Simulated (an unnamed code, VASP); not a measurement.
Two plane-wave programs on Zn

```
Zn
1.0
     0.00000    1.89275    1.89275
     1.89275    0.00000    1.89275
     1.89275    1.89275    0.00000
Zn
1
Direct
  0.00000 0.00000 0.00000
```

Alike in both runs: task single point; functional LDA; k mesh 16 × 16 × 16; occupations fermi-dirac, width 0.1 eV; no spin polarisation.

|  | VASP | unnamed code |
| --- | --- | --- |
| version | VASP 6.6.1 | unnamed code |
| potentials or method | VASP PAW LDA potentials, release 64 (Zn), cutoff 520 eV | plane waves (420 eV) with PAW, scalar-relativistic |
| valence electrons in the cell | 12 | 12 |

|  | VASP | unnamed code | unnamed code less VASP |
| --- | --- | --- | --- |
| pressure (GPa) | 0.4 | -0.3 | -0.79 |

LDA's correlation is that of Perdew and Zunger in VASP and of Perdew and Wang (1992) in the unnamed code.
